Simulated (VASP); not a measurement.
# ScSiS4 (F-43m) in VASP: single point with PBE

Aim: the single point of ScSiS4 with PBE.

Everything below comes from runs of VASP 6.6.1. Logs are shortened: lines on timing, memory, paths and dates and some standing lists are left out, and cuts for length are marked.

## Step 1: The cell of the first run

Symmetry: F-43m, No. 216, cubic system. Conventional cell: a = 7.516 Å, b = 7.516 Å, c = 7.516 Å, α = 90.00°, β = 90.00°, γ = 90.00°. Sc (site symmetry -43m) has 12 S at 3.11 Å and 4 Si at 3.25 Å within 4.1 Å. Within 4.1 Å of Si (site symmetry -43m) lie 12 S at 3.12 Å and 4 Sc at 3.25 Å. Within 3.5 Å of S (site symmetry 3m) lie 6 S at 2.64 to 2.67 Å and 3 Sc at 3.11 Å and 3 Si at 3.12 Å.

The cell was generated, and may not be a known phase.

## Step 2: Single point, PBE, collinear spin

Input file INCAR:

```
  PREC = Accurate
  ENCUT = 500
  EDIFF = 1E-6
  ISMEAR = 0
  SIGMA = 0.1
  LREAL = False
  LASPH = True
  NELM = 200
  ALGO = Normal
  ISIF = 2
  LWAVE = False
  LCHARG = True
  ISPIN = 2
  MAGMOM = 1 0 0 0 0 0
  LORBIT = 11
  LMAXMIX = 4
  GGA = PE
  LELF = True
  LVHAR = True
  NBANDS = 32
  GGA_COMPAT = False
```

Input file KPOINTS:

```
Automatic mesh
0
Gamma
  4 4 4
```

Input file POSCAR:

```
ScSiS4
1.0
    0.0000000000      3.7581848193      3.7581848193
    3.7581848193      0.0000000000      3.7581848193
    3.7581848193      3.7581848193      0.0000000000
Sc Si S
1 1 4
Direct
    0.0000000000      0.0000000000      0.0000000000
    0.7500000000      0.7500000000      0.7500000000
    0.3743270269      0.8770189193      0.3743270269
    0.3743270269      0.3743270269      0.8770189193
    0.8770189193      0.3743270269      0.3743270269
    0.3743270269      0.3743270269      0.3743270269
```

Potentials or basis: VASP PAW PBE potentials, release 64 (Sc_sv, Si, S).

On the command line:

```sh
$ cat potpaw_PBE.64/Sc_sv/POTCAR potpaw_PBE.64/Si/POTCAR potpaw_PBE.64/S/POTCAR > POTCAR
$ mpirun -np 1 vasp_std > vasp.out
```

OUTCAR:

```text
PREC = Accurate
   ENCUT = 500
   EDIFF = 1E-6
   ISMEAR = 0
   LREAL = False
   LASPH = True
   NELM = 200
   ISIF = 2
   ISPIN = 2
   LORBIT = 11
   GGA = PE

 ion  position               nearest neighbor table
   1  0.000  0.000  0.000-   2 3.25   2 3.25   2 3.25   2 3.25
   2  0.750  0.750  0.750-   1 3.25   1 3.25   1 3.25   1 3.25
   3  0.374  0.877  0.374-   4 2.64   5 2.64   6 2.64   5 2.67   4 2.67   6 2.67
   4  0.374  0.374  0.877-   3 2.64   5 2.64   6 2.64   3 2.67   5 2.67   6 2.67
   5  0.877  0.374  0.374-   3 2.64   4 2.64   6 2.64   3 2.67   4 2.67   6 2.67
   6  0.374  0.374  0.374-   3 2.64   4 2.64   5 2.64   5 2.67   3 2.67   4 2.67

  LATTYP: Found a face centered cubic cell.
 ALAT       =     7.5163696386

  Lattice vectors:

 A1 = (   0.0000000000,   3.7581848193,   3.7581848193)
 A2 = (   3.7581848193,   0.0000000000,   3.7581848193)
 A3 = (   3.7581848193,   3.7581848193,   0.0000000000)

Analysis of symmetry for initial positions (statically):
=====================================================================
 Subroutine PRICEL returns:
 Original cell was already a primitive cell.

 Routine SETGRP: Setting up the symmetry group for a
 face centered cubic supercell.

 Subroutine GETGRP returns: Found 24 space group operations
 (whereof 24 operations were pure point group operations)
 out of a pool of 48 trial point group operations.

The static configuration has the point symmetry T_d .

Analysis of symmetry for dynamics (positions and initial velocities):
=====================================================================
 Subroutine PRICEL returns:
 Original cell was already a primitive cell.

 Routine SETGRP: Setting up the symmetry group for a
 face centered cubic supercell.

 Subroutine GETGRP returns: Found 24 space group operations
 (whereof 24 operations were pure point group operations)
 out of a pool of 48 trial point group operations.

The dynamic configuration has the point symmetry T_d .

Analysis of structural, dynamic, and magnetic symmetry:
=====================================================================
 Subroutine PRICEL returns:
 Original cell was already a primitive cell.

 Routine SETGRP: Setting up the symmetry group for a
 face centered cubic supercell.

 Subroutine GETGRP returns: Found 24 space group operations
 (whereof 24 operations were pure point group operations)
 out of a pool of 48 trial point group operations.

The overall configuration has the point symmetry T_d .

 Subroutine INISYM returns: Found 24 space group operations
 (whereof 24 operations are pure point group operations),
 and found     1 'primitive' translations

----------------------------------------------------------------------------------------

                                     Primitive cell

  volume of cell :     106.1609

  direct lattice vectors                    reciprocal lattice vectors
     0.000000000  3.758184819  3.758184819    -0.133042951  0.133042951  0.133042951
     3.758184819  0.000000000  3.758184819     0.133042951 -0.133042951  0.133042951
     3.758184819  3.758184819  0.000000000     0.133042951  0.133042951 -0.133042951

  length of vectors
     5.314875941  5.314875941  5.314875941     0.230437151  0.230437151  0.230437151

  position of ions in fractional coordinates (direct lattice)
     0.000000000  0.000000000  0.000000000
     0.750000000  0.750000000  0.750000000
     0.374327027  0.877018919  0.374327027
     0.374327027  0.374327027  0.877018919
     0.877018919  0.374327027  0.374327027
     0.374327027  0.374327027  0.374327027

  ion indices of the primitive-cell ions
   primitive index   ion index
                 1           1
                 2           2
                 3           3
                 4           4
                 5           5
                 6           6

----------------------------------------------------------------------------------------

 KPOINTS: Automatic mesh

Automatic generation of k-mesh.
 Grid dimensions read from file:
 generate k-points for:    4    4    4

 Generating k-lattice:

  Cartesian coordinates                     Fractional coordinates (reciprocal lattice)
    -0.033260738  0.033260738  0.033260738     0.250000000  0.000000000  0.000000000
     0.033260738 -0.033260738  0.033260738     0.000000000  0.250000000  0.000000000
     0.033260738  0.033260738 -0.033260738     0.000000000  0.000000000  0.250000000

  Length of vectors
     0.057609288  0.057609288  0.057609288

  Shift w.r.t. Gamma in fractional coordinates (k-lattice)
     0.000000000  0.000000000  0.000000000

 Subroutine IBZKPT returns following result:
 ===========================================

 Found      8 irreducible k-points:

 Following reciprocal coordinates:
            Coordinates               Weight
  0.000000  0.000000  0.000000      1.000000
  0.250000  0.000000  0.000000      8.000000
  0.500000  0.000000  0.000000      4.000000
  0.250000  0.250000  0.000000      6.000000
  0.500000  0.250000  0.000000     24.000000
 -0.250000  0.250000  0.000000     12.000000
  0.500000  0.500000  0.000000      3.000000
 -0.250000  0.500000  0.250000      6.000000
   k-points           NKPTS =      8   k-points in BZ     NKDIM =      8   number of bands    NBANDS=     32
   number of dos      NEDOS =    301   number of ions     NIONS =      6
   total plane-waves  NPLWV =  64000
   dimension x,y,z NGX =    40 NGY =   40 NGZ =   40
   dimension x,y,z NGXF=    80 NGYF=   80 NGZF=   80
   ions per type =               1   1   4
   NGX,Y,Z   is equivalent  to a cutoff of  12.51, 12.51, 12.51 a.u.
   NGXF,Y,Z  is equivalent  to a cutoff of  25.02, 25.02, 25.02 a.u.
 SYSTEM =  unknown system
   PREC   = accura    normal or accurate (medium, high low for compatibility)
   ISTART =      0    job   : 0-new  1-cont  2-samecut
   ICHARG =      2    charge: 1-file 2-atom 10-const
   ISPIN  =      2    spin polarized calculation?
   LNONCOLLINEAR =      F non collinear calculations
   LSORBIT =      F    spin-orbit coupling
   LASPH  =      T    aspherical Exc in radial PAW
   ENCUT  =  500.0 eV  36.75 Ry    6.06 a.u.   9.69  9.69  9.69*2*pi/ulx,y,z
   NELM   =    200;   NELMIN=  2; NELMDL= -5     # of ELM steps
   EDIFF  = 0.1E-05   stopping-criterion for ELM
   LREAL  =      F    real-space projection
   EDIFFG = 0.1E-04   stopping-criterion for IOM
   NSW    =      0    number of steps for IOM
   IBRION =     -1    ionic relax: 0-MD 1-quasi-New 2-CG
   NFREE  =      0    steps in history (QN), initial steepest desc. (CG)
   ISIF   =      2    stress and relaxation
   ISYM   =      2    0-nonsym 1-usesym 2-fastsym
   POTIM  = 0.5000    time-step for ionic-motion
   TEBEG  =    0.0;   TEEND  =   0.0 temperature during run
   PSTRESS=    0.0 pullay stress
   NELECT =      39.0000    total number of electrons
   NUPDOWN=      -1.0000    fix difference up-down
   EMIN   =  10.00;   EMAX   =-10.00  energy-range for DOS
   EFERMI =   0.00;   METHOD = LEGACY
   ISMEAR =     0;   SIGMA  =   0.10  broadening in eV -4-tet -1-fermi 0-gaus
   EFERMI_NEDOS =   21; number of points for ismear=-14 and -15
   IALGO  =     38    algorithm
   IMIX   =      4    mixing-type and parameters
     AMIX     =   0.40;   BMIX     =  1.00
     AMIX_MAG =   1.60;   BMIX_MAG =  1.00
  volume/ion in A,a.u.               =      17.69       119.40
  Fermi-wavevector in a.u.,A,eV,Ry     =   1.172488  2.215680 18.704297  1.374727
  Thomas-Fermi vector in A             =   2.308915
   LORBIT       =     11    0 simple, 1 ext, 2 COOP (PROOUT), +10 PAW based schemes
   GGA     = PE    functional components
   LHFCALC =     F    Hartree Fock is set to
   AEXX    =    0.0000 exact exchange contribution
   IVDW    =     0    specifies the selected vdW correction
   LEPSILON=     F    determine dielectric tensor
   LRPA    =     F    only Hartree local field effects (RPA)
 spin polarized calculation
 Gauss-broadening in eV      SIGMA  =   0.10
  energy-cutoff  :      500.00
  volume of cell :      106.16
 maximum number of plane-waves:      2733
 NGX is ok and might be reduce to    40

 number of electron      39.0000005 magnetization       0.0336285

 Free energy of the ion-electron system (eV)
  ---------------------------------------------------
  ext. energy  EPLUGINS =         0.00000000
  ---------------------------------------------------
  free energy    TOTEN  =       -24.74405977 eV

  energy without entropy =      -24.71130911  energy(sigma->0) =      -24.72768444

 E-fermi :   7.1870     XC(G=0): -10.6456

 val. band max:        7.1744731129   @ k =   0.5000   0.2500   0.0000
 cond. band min:       7.2123629056   @ k =   0.5000   0.5000   0.0000
 fundamental gap:      0.0378897927
 Fermi energy:         7.1869817513

 spin component 1

 k-point     1 :       0.0000    0.0000    0.0000
  band No.  band energies     occupation
      1     -43.5517      1.00000
      2     -22.1409      1.00000
      3     -22.1409      1.00000
      4     -22.1409      1.00000
      5      -9.3751      1.00000
      6      -4.8258      1.00000
[... 23 lines left out ...]
     30       9.8305      0.00000
     31      15.1954      0.00000

 k-point     2 :       0.2500    0.0000    0.0000
  band No.  band energies     occupation
      1     -43.5516      1.00000
      2     -22.1424      1.00000
      3     -22.1411      1.00000
      4     -22.1411      1.00000
      5      -9.0601      1.00000
      6      -5.8896      1.00000
[... 196 lines left out ...]
 k-point     8 :      -0.2500    0.5000    0.2500
  band No.  band energies     occupation
      1     -43.5516      1.00000
      2     -22.1431      1.00000
      3     -22.1426      1.00000
      4     -22.1420      1.00000
      5      -7.8063      1.00000
      6      -7.6660      1.00000
[... 23 lines left out ...]
     30      10.7833      0.00000
     31      12.4455      0.00000
 Fermi energy:         7.1869817513

 spin component 2

 k-point     1 :       0.0000    0.0000    0.0000
  band No.  band energies     occupation
      1     -43.5445      1.00000
      2     -22.1335      1.00000
      3     -22.1335      1.00000
      4     -22.1335      1.00000
      5      -9.3734      1.00000
      6      -4.8247      1.00000
[... 23 lines left out ...]
     30       9.8384      0.00000
     31      15.2013      0.00000

 k-point     2 :       0.2500    0.0000    0.0000
  band No.  band energies     occupation
      1     -43.5445      1.00000
      2     -22.1350      1.00000
      3     -22.1337      1.00000
      4     -22.1337      1.00000
      5      -9.0586      1.00000
      6      -5.8883      1.00000
[... 196 lines left out ...]
 k-point     8 :      -0.2500    0.5000    0.2500
  band No.  band energies     occupation
      1     -43.5444      1.00000
      2     -22.1357      1.00000
      3     -22.1352      1.00000
      4     -22.1346      1.00000
      5      -7.8050      1.00000
      6      -7.6648      1.00000
[... 23 lines left out ...]
     30      10.7908      0.00000
     31      12.4527      0.00000
 [bands above 31 left out]

------------------------ aborting loop because EDIFF is reached ----------------------------------------

  FORCE on cell =-STRESS in cart. coord.  units (eV):
  Direction    XX          YY          ZZ          XY          YZ          ZX
  --------------------------------------------------------------------------------------
  -------------------------------------------------------------------------------------
  Total       -0.0847857     -0.0847857     -0.0847857      0.0000000      0.0000000     -0.0000000
  in kB       -1.2795841     -1.2795841     -1.2795841      0.0000000      0.0000000     -0.0000000
  external PRESSURE =      -1.2795841 kB  Pullay stress =       0.0000000 kB

 VOLUME and BASIS-vectors are now :
 -----------------------------------------------------------------------------
  energy-cutoff  :      500.00
  volume of cell :      106.16
      direct lattice vectors                 reciprocal lattice vectors
     0.000000000  3.758184819  3.758184819    -0.133042951  0.133042951  0.133042951
     3.758184819  0.000000000  3.758184819     0.133042951 -0.133042951  0.133042951
     3.758184819  3.758184819  0.000000000     0.133042951  0.133042951 -0.133042951

 POSITION                                       TOTAL-FORCE (eV/Angst)
 -----------------------------------------------------------------------------------
      0.00000      0.00000      0.00000        -0.000000     -0.000000      0.000000
      5.63728      5.63728      5.63728         0.000000      0.000000      0.000000
      4.70279      2.81358      4.70279         0.004556     -0.004556      0.004556
      4.70279      4.70279      2.81358         0.004556      0.004556     -0.004556
      2.81358      4.70279      4.70279        -0.004556      0.004556      0.004556
      2.81358      2.81358      2.81358        -0.004556     -0.004556     -0.004556
 -----------------------------------------------------------------------------------
    total drift:                               -0.000000     -0.000000      0.000000

  FREE ENERGIE OF THE ION-ELECTRON SYSTEM (eV)
  ---------------------------------------------------
  free  energy   TOTEN  =       -24.7440597685 eV

  energy  without entropy=      -24.7113091058  energy(sigma->0) =      -24.72768444

 total charge

# of ion       s       p       d       tot
------------------------------------------
    1        2.126   6.035   0.971   9.132
    2        0.939   0.545   0.000   1.483
    3        1.433   2.115   0.000   3.547
    4        1.433   2.115   0.000   3.547
    5        1.433   2.115   0.000   3.547
    6        1.433   2.115   0.000   3.547
--------------------------------------------------
tot          8.795  15.038   0.971  24.804

 magnetization (x)

# of ion       s       p       d       tot
------------------------------------------
    1        0.001   0.000   0.007   0.008
    2        0.000   0.005   0.000   0.005
    3        0.000   0.000   0.000   0.000
    4        0.000   0.000   0.000   0.000
    5        0.000   0.000   0.000   0.000
    6        0.000   0.000   0.000   0.000
--------------------------------------------------
tot          0.001   0.007   0.007   0.015
```

Wall time 1.7 min (1 thread of Intel Xeon 8481C, shared host); peak memory 0.29 GiB.

What came out:

```yaml
Free_energy: -24.7441 eV
Pressure: -0.1 GPa
Largest_force: 0.008 eV/Å
Net_moment: 0.03 μB per cell
Valence_electrons_inside_the_program's_atomic_spheres: Sc 9.13; Si 1.48; S 3.55
```

Forces in eV/Å, atoms in the order of the input:
```
Sc   0.000  0.000  0.000
Si   0.000  0.000  0.000
S    0.005 -0.005  0.005
S    0.005  0.005 -0.005
S   -0.005  0.005  0.005
S   -0.005 -0.005 -0.005
```

Caveat: the k points lie up to 0.36 Å⁻¹ apart.
